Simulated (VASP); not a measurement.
# WS2 in VASP: further runs

Runs on WS2. Level: PBE. Tasks: single point.

All numbers are computed with VASP 6.6.1; they aren't measurements. Logs are shortened: lines on timing, memory, paths and dates and some standing lists are left out, and cuts for length are marked.

## 1. The cell of the first run

The cell holds a slab with vacuum, 3 atoms: a = 3.188 Å, b = 3.188 Å, c = 12.142 Å, α = 90.00°, β = 90.00°, γ = 120.00°.

## 2. Single point, PBE

INCAR

```
PREC = Accurate ; ENCUT = 400
EDIFF = 1E-6 ; ISMEAR = 0
SIGMA = 0.02 ; LREAL = False
LASPH = True ; NELM = 120
ALGO = Normal ; ISIF = 2
LWAVE = False ; LCHARG = False
LDIPOL = True ; IDIPOL = 3
DIPOL = 0.5 0.5 0.500 ; GGA = PE
NBANDS = 20 ; GGA_COMPAT = False
NELMDL = -8
```

KPOINTS

```
Automatic mesh
0
Gamma
  12 12 1
```

POSCAR

```
WS2
1.0
    3.1875017560      0.0000000000      0.0000000000
   -1.5937508780      2.7604574950      0.0000000000
    0.0000000000      0.0000000000     12.1423406210
S W
2 1
Direct
    0.3333333333      0.6666666667      0.3706039997
    0.3333333333      0.6666666667      0.6293960003
    0.6666666667      0.3333333333      0.5000000000
```

Potentials or basis: VASP PAW PBE potentials, release 64 (S, W_sv).

The run is started by

```bash
$ cat potpaw_PBE.64/S/POTCAR potpaw_PBE.64/W_sv/POTCAR > POTCAR
$ mpirun -np 1 vasp_std > vasp.out
```

OUTCAR:

```text
PREC = Accurate
   ENCUT = 400
   EDIFF = 1E-6
   ISMEAR = 0
   LREAL = False
   LASPH = True
   NELM = 120
   ISIF = 2
   GGA = PE
   NELMDL = -8

 ion  position               nearest neighbor table
   1  0.333  0.667  0.371-   3 2.42   3 2.42   3 2.42
   2  0.333  0.667  0.629-   3 2.42   3 2.42   3 2.42
   3  0.667  0.333  0.500-   1 2.42   2 2.42   1 2.42   2 2.42   1 2.42   2 2.42

  LATTYP: Found a hexagonal cell.
 ALAT       =     3.1875017560
 C/A-ratio  =     3.8093596649

  Lattice vectors:

 A1 = (   3.1875017560,   0.0000000000,   0.0000000000)
 A2 = (  -1.5937508780,   2.7604574950,   0.0000000000)
 A3 = (   0.0000000000,   0.0000000000,  12.1423406210)

Analysis of symmetry for initial positions (statically):
=====================================================================
 Subroutine PRICEL returns:
 Original cell was already a primitive cell.

 Routine SETGRP: Setting up the symmetry group for a
 hexagonal supercell.

 Subroutine GETGRP returns: Found 12 space group operations
 (whereof 12 operations were pure point group operations)
 out of a pool of 24 trial point group operations.

The static configuration has the point symmetry D_3h.

Analysis of symmetry for dynamics (positions and initial velocities):
=====================================================================
 Subroutine PRICEL returns:
 Original cell was already a primitive cell.

 Routine SETGRP: Setting up the symmetry group for a
 hexagonal supercell.

 Subroutine GETGRP returns: Found 12 space group operations
 (whereof 12 operations were pure point group operations)
 out of a pool of 24 trial point group operations.

The dynamic configuration has the point symmetry D_3h.

 Subroutine INISYM returns: Found 12 space group operations
 (whereof 12 operations are pure point group operations),
 and found     1 'primitive' translations

----------------------------------------------------------------------------------------

                                     Primitive cell

  volume of cell :     106.8400

  direct lattice vectors                    reciprocal lattice vectors
     3.187501756  0.000000000  0.000000000     0.313725317  0.181129396  0.000000000
    -1.593750878  2.760457495  0.000000000     0.000000000  0.362258793  0.000000000
     0.000000000  0.000000000 12.142340621     0.000000000  0.000000000  0.082356444

  length of vectors
     3.187501756  3.187501756 12.142340621     0.362258793  0.362258793  0.082356444

  position of ions in fractional coordinates (direct lattice)
     0.333333333  0.666666667  0.370604000
     0.333333333  0.666666667  0.629396000
     0.666666667  0.333333333  0.500000000

  ion indices of the primitive-cell ions
   primitive index   ion index
                 1           1
                 2           2
                 3           3

----------------------------------------------------------------------------------------

 KPOINTS: Automatic mesh

Automatic generation of k-mesh.
 Grid dimensions read from file:
 generate k-points for:   12   12    1

 Generating k-lattice:

  Cartesian coordinates                     Fractional coordinates (reciprocal lattice)
     0.026143776  0.015094116  0.000000000     0.083333333  0.000000000  0.000000000
     0.000000000  0.030188233  0.000000000     0.000000000  0.083333333  0.000000000
     0.000000000  0.000000000  0.082356444     0.000000000  0.000000000  1.000000000

  Length of vectors
     0.030188233  0.030188233  0.082356444

  Shift w.r.t. Gamma in fractional coordinates (k-lattice)
     0.000000000  0.000000000  0.000000000

 Subroutine IBZKPT returns following result:
 ===========================================

 Found     19 irreducible k-points:

 Following reciprocal coordinates:
            Coordinates               Weight
  0.000000  0.000000  0.000000      1.000000
  0.083333  0.000000  0.000000      6.000000
  0.166667  0.000000  0.000000      6.000000
  0.250000  0.000000  0.000000      6.000000
  0.333333  0.000000  0.000000      6.000000
  0.416667  0.000000  0.000000      6.000000
[... 11 lines left out ...]
  0.333333  0.250000  0.000000     12.000000
  0.333333  0.333333  0.000000      2.000000
   k-points           NKPTS =     19   k-points in BZ     NKDIM =     19   number of bands    NBANDS=     20
   number of dos      NEDOS =    301   number of ions     NIONS =      3
   total plane-waves  NPLWV =  46080
   dimension x,y,z NGX =    24 NGY =   24 NGZ =   80
   dimension x,y,z NGXF=    48 NGYF=   48 NGZF=  160
   ions per type =               2   1
   NGX,Y,Z   is equivalent  to a cutoff of  12.52, 12.52, 10.95 a.u.
   NGXF,Y,Z  is equivalent  to a cutoff of  25.03, 25.03, 21.91 a.u.
 SYSTEM =  unknown system
   PREC   = accura    normal or accurate (medium, high low for compatibility)
   ISTART =      0    job   : 0-new  1-cont  2-samecut
   ICHARG =      2    charge: 1-file 2-atom 10-const
   ISPIN  =      1    spin polarized calculation?
   LNONCOLLINEAR =      F non collinear calculations
   LSORBIT =      F    spin-orbit coupling
   LASPH  =      T    aspherical Exc in radial PAW
   ENCUT  =  400.0 eV  29.40 Ry    5.42 a.u.   5.20  5.20 19.80*2*pi/ulx,y,z
   NELM   =    120;   NELMIN=  2; NELMDL= -8     # of ELM steps
   EDIFF  = 0.1E-05   stopping-criterion for ELM
   LREAL  =      F    real-space projection
   EDIFFG = 0.1E-04   stopping-criterion for IOM
   NSW    =      0    number of steps for IOM
   IBRION =     -1    ionic relax: 0-MD 1-quasi-New 2-CG
   NFREE  =      0    steps in history (QN), initial steepest desc. (CG)
   ISIF   =      2    stress and relaxation
   ISYM   =      2    0-nonsym 1-usesym 2-fastsym
   POTIM  = 0.5000    time-step for ionic-motion
   TEBEG  =    0.0;   TEEND  =   0.0 temperature during run
   PSTRESS=    0.0 pullay stress
   NELECT =      26.0000    total number of electrons
   NUPDOWN=      -1.0000    fix difference up-down
   EMIN   =  10.00;   EMAX   =-10.00  energy-range for DOS
   EFERMI =   0.00;   METHOD = LEGACY
   ISMEAR =     0;   SIGMA  =   0.02  broadening in eV -4-tet -1-fermi 0-gaus
   EFERMI_NEDOS =   21; number of points for ismear=-14 and -15
   IALGO  =     38    algorithm
   IMIX   =      4    mixing-type and parameters
     AMIX     =   0.40;   BMIX     =  1.00
     AMIX_MAG =   1.60;   BMIX_MAG =  1.00
  volume/ion in A,a.u.               =      35.61       240.33
  Fermi-wavevector in a.u.,A,eV,Ry     =   1.022087  1.931465 14.213495  1.044662
  Thomas-Fermi vector in A             =   2.155747
   LORBIT       =      0    0 simple, 1 ext, 2 COOP (PROOUT), +10 PAW based schemes
   GGA     = PE    functional components
   LHFCALC =     F    Hartree Fock is set to
   AEXX    =    0.0000 exact exchange contribution
   IVDW    =     0    specifies the selected vdW correction
   LEPSILON=     F    determine dielectric tensor
   LRPA    =     F    only Hartree local field effects (RPA)
 non-spin polarized calculation
 Gauss-broadening in eV      SIGMA  =   0.02
  energy-cutoff  :      400.00
  volume of cell :      106.84
 maximum number of plane-waves:      1960
 NGX is ok and might be reduce to    24

 number of electron      25.9999997 magnetization

 dipolmoment           0.000000      0.000000     -0.000000 electrons x Angstroem

 Free energy of the ion-electron system (eV)
  ---------------------------------------------------
  ext. energy  EPLUGINS =         0.00000000
  ---------------------------------------------------
  free energy    TOTEN  =       -23.67478321 eV

  energy without entropy =      -23.67478321  energy(sigma->0) =      -23.67478321

 E-fermi :   0.7046     XC(G=0):  -6.2925

 val. band max:        0.5597692035   @ k =   0.3333   0.3333   0.0000
 cond. band min:       2.3721790606   @ k =   0.3333   0.3333   0.0000
 fundamental gap:      1.8124098570
 Fermi energy:         0.7045746439

 k-point     1 :       0.0000    0.0000    0.0000
  band No.  band energies     occupation
      1     -73.4838      2.00000
      2     -37.7111      2.00000
      3     -37.5669      2.00000
      4     -37.5669      2.00000
      5     -14.1587      2.00000
      6     -12.5445      2.00000
[... 12 lines left out ...]
     19       6.1171      0.00000
     20       6.7519      0.00000

 k-point     2 :       0.0833    0.0000    0.0000
  band No.  band energies     occupation
      1     -73.4827      2.00000
      2     -37.7071      2.00000
      3     -37.5891      2.00000
      4     -37.5721      2.00000
      5     -14.0454      2.00000
      6     -12.5026      2.00000
[... 12 lines left out ...]
     19       6.5491      0.00000
     20       6.8826      0.00000

 k-point     3 :       0.1667    0.0000    0.0000
  band No.  band energies     occupation
      1     -73.4797      2.00000
      2     -37.6962      2.00000
      3     -37.6496      2.00000
      4     -37.5862      2.00000
      5     -13.7228      2.00000
      6     -12.3835      2.00000
[... 12 lines left out ...]
     19       7.2446      0.00000
     20       7.6145      0.00000

 k-point     4 :       0.2500    0.0000    0.0000
  band No.  band energies     occupation
      1     -73.4756      2.00000
      2     -37.7311      2.00000
      3     -37.6813      2.00000
      4     -37.6055      2.00000
      5     -13.2436      2.00000
      6     -12.2085      2.00000
[... 314 lines left out ...]
 k-point    18 :       0.3333    0.2500    0.0000
  band No.  band energies     occupation
      1     -73.4660      2.00000
      2     -37.8351      2.00000
      3     -37.7379      2.00000
      4     -37.6459      2.00000
      5     -11.8398      2.00000
      6     -11.6801      2.00000
[... 12 lines left out ...]
     19       8.2788      0.00000
     20       9.7328      0.00000

 k-point    19 :       0.3333    0.3333    0.0000
  band No.  band energies     occupation
      1     -73.4655      2.00000
      2     -37.8092      2.00000
      3     -37.7773      2.00000
      4     -37.6439      2.00000
      5     -11.7486      2.00000
      6     -11.6388      2.00000
[... 12 lines left out ...]
     19       7.6314      0.00000
     20       9.9130      0.00000

------------------------ aborting loop because EDIFF is reached ----------------------------------------

 vacuum level on the upper side and lower side of the slab       (xc-potential included)        -0.503        -0.503

  FORCE on cell =-STRESS in cart. coord.  units (eV):
  Direction    XX          YY          ZZ          XY          YZ          ZX
  --------------------------------------------------------------------------------------
  -------------------------------------------------------------------------------------
  Total       -0.0148100     -0.0148100     -0.0152623      0.0000000      0.0000000      0.0000000
  in kB       -0.2220908     -0.2220908     -0.2288735      0.0000000      0.0000000      0.0000000
  external PRESSURE =      -0.2243517 kB  Pullay stress =       0.0000000 kB

 VOLUME and BASIS-vectors are now :
 -----------------------------------------------------------------------------
  energy-cutoff  :      400.00
  volume of cell :      106.84
      direct lattice vectors                 reciprocal lattice vectors
     3.187501756  0.000000000  0.000000000     0.313725317  0.181129396  0.000000000
    -1.593750878  2.760457495  0.000000000     0.000000000  0.362258793  0.000000000
     0.000000000  0.000000000 12.142340621     0.000000000  0.000000000  0.082356444

 POSITION                                       TOTAL-FORCE (eV/Angst)
 -----------------------------------------------------------------------------------
     -0.00000      1.84030      4.50000        -0.000000      0.000000     -0.003870
     -0.00000      1.84030      7.64234        -0.000000      0.000000      0.003870
      1.59375      0.92015      6.07117         0.000000      0.000000      0.000000
 -----------------------------------------------------------------------------------
    total drift:                                0.000000     -0.000000      0.000000

  FREE ENERGIE OF THE ION-ELECTRON SYSTEM (eV)
  ---------------------------------------------------
  free  energy   TOTEN  =       -23.6747832113 eV

  energy  without entropy=      -23.6747832113  energy(sigma->0) =      -23.67478321

 vacuum level on the upper side and lower side of the slab         5.753         5.753
```

Wall time 36 s (1 thread of Intel Xeon 8481C, shared host); peak memory 0.21 GiB.

What came out:

```yaml
Free_energy: -23.6748 eV
Largest_force: 0.004 eV/Å
Band_gap_on_the_k_mesh: 1.81 eV
```

Forces in eV/Å, atoms in the order of the input:
```
S    0.000  0.000 -0.004
S    0.000  0.000  0.004
W    0.000  0.000  0.000
```

Levels at points of the mesh, in eV from the valence-band top:
```
           k point  band 9  band 10  band 11  band 12  band 13  band 14  band 15  band 16  band 17  band 18
(0.00, 0.00, 0.00)   -2.84    -2.11    -1.62    -1.62    -0.05     2.87     2.87     3.02     3.02     4.78
(0.50, 0.00, 0.00)   -4.41    -3.39    -2.14    -1.28    -0.93     2.83     3.28     4.04     4.69     5.10
```

Caveat: spin-orbit coupling is left out, which moves the levels of the heavy elements.

## 3. Single point, PBE

This run uses another cell than the first one.

INCAR

```
SYSTEM = WS2
  PREC = Accurate
  ENCUT = 400
  EDIFF = 1E-6
  ISMEAR = 0
  SIGMA = 0.02
  LREAL = .FALSE.
  LASPH = .TRUE.
  NELM = 120
  ALGO = Normal
  ISIF = 2
  LWAVE = .FALSE.
  LCHARG = .FALSE.
  LDIPOL = .TRUE.
  IDIPOL = 3
  DIPOL = 0.5 0.5 0.500
  GGA = PE
  NBANDS = 20
  GGA_COMPAT = .FALSE.
  NELMDL = -8
```

KPOINTS

```
Automatic mesh
0
G
  6 6 1
  0 0 0
```

POSCAR

```
WS2
1.0
    3.1875017560      0.0000000000      0.0000000000
   -1.5937508780      2.7604574950      0.0000000000
    0.0000000000      0.0000000000     26.2846812430
S W
2 1
Direct
    0.3333333333      0.6666666667      0.4402248672
    0.3333333333      0.6666666667      0.5597751328
    0.6666666667      0.3333333333      0.5000000000
```

Potentials or basis: VASP PAW PBE potentials, release 64 (S, W_sv).

The run is started by

```bash
$ cat potpaw_PBE.64/S/POTCAR potpaw_PBE.64/W_sv/POTCAR > POTCAR
$ mpirun -np 1 vasp_std > vasp.out
```

Wall time 58 s (1 thread of Intel Xeon 8481C, shared host); peak memory 0.3 GiB.

The run converged. Its results:

| Quantity | Value |
| --- | --- |
| Free energy | -23.6705 eV |
| Largest force | 0.008 eV/Å |
| Band gap on the k mesh | 1.81 eV |

Forces on the atoms (eV/Å):
```
S    0.000  0.000 -0.008
S    0.000  0.000  0.008
W    0.000  0.000  0.000
```

Levels at points of the mesh, in eV from the valence-band top:
| k point | band 9 | band 10 | band 11 | band 12 | band 13 | band 14 | band 15 | band 16 | band 17 | band 18 |
| --- | --- | --- | --- | --- | --- | --- | --- | --- | --- | --- |
| (0.00, 0.00, 0.00) | -2.84 | -2.11 | -1.62 | -1.62 | -0.05 | 2.87 | 2.87 | 3.02 | 3.02 | 4.95 |
| (0.50, 0.00, 0.00) | -4.41 | -3.39 | -2.14 | -1.28 | -0.93 | 2.83 | 3.28 | 4.04 | 4.69 | 5.10 |

Caveat: spin-orbit coupling is left out, which moves the levels of the heavy elements.

## 4. Single point, PBE

This run uses another cell than the first one.

INCAR

```
SYSTEM = WS2
PREC = Accurate
ENCUT = 400
EDIFF = 1E-6
ISMEAR = 0
SIGMA = 0.02
LREAL = .FALSE.
LASPH = .TRUE.
NELM = 120
ALGO = Normal
ISIF = 2
LWAVE = .FALSE.
LCHARG = .FALSE.
LDIPOL = .TRUE.
IDIPOL = 3
DIPOL = 0.5 0.5 0.500
GGA = PE
NBANDS = 20
GGA_COMPAT = .FALSE.
NELMDL = -8
```

KPOINTS

```
regular mesh
0
G
  12 12 1
  0 0 0
```

POSCAR is that of step 3.

The run is started by

```bash
$ cat potpaw_PBE.64/S/POTCAR potpaw_PBE.64/W_sv/POTCAR > POTCAR
$ mpirun -np 1 vasp_std > vasp.out
```

Run time: 91 s. Hardware: 1 thread of Intel Xeon 8481C, shared host; peak memory 0.32 GiB.

It converged, with:

| Quantity | Value |
| --- | --- |
| Free energy | -23.6732 eV |
| Largest force | 0.004 eV/Å |
| Band gap on the k mesh | 1.81 eV |

Forces in eV/Å, atoms in the order of the input:
```
S    0.000  0.000 -0.004
S    0.000  0.000  0.004
W    0.000  0.000  0.000
```

Levels at points of the mesh, in eV from the valence-band top:
```
           k point  band 10  band 11  band 12  band 13  band 14  band 15  band 16  band 17
(0.00, 0.00, 0.00)    -2.11    -1.62    -1.62    -0.05     2.87     2.87     3.02     3.02
(0.50, 0.00, 0.00)    -3.39    -2.14    -1.28    -0.93     2.83     3.28     4.04     4.69
```

Caveat: spin-orbit coupling is left out, which moves the levels of the heavy elements.

## 5. Summary

| cell | k mesh | gap on the mesh (eV) |
| --- | --- | --- |
| a = 3.188, b = 3.188, c = 12.142 Å, angles 90.0, 90.0, 120.0°, 3 atoms | 12 × 12 × 1 | 1.81 |
| a = 3.188, b = 3.188, c = 26.285 Å, angles 90.0, 90.0, 120.0°, 3 atoms | 6 × 6 × 1 | 1.81 |
| a = 3.188, b = 3.188, c = 26.285 Å, angles 90.0, 90.0, 120.0°, 3 atoms | 12 × 12 × 1 | 1.81 |

Alike in all rows: task single point; level PBE; potentials or basis VASP PAW PBE potentials, release 64 (S, W_sv); no spin polarisation; cutoff (eV) 400; smearing gaussian 0.02 eV.

Caveats: spin-orbit coupling is left out, which moves the levels of the heavy elements.

Total energies depend on the potentials used, so only differences within one code and one set of settings carry meaning.
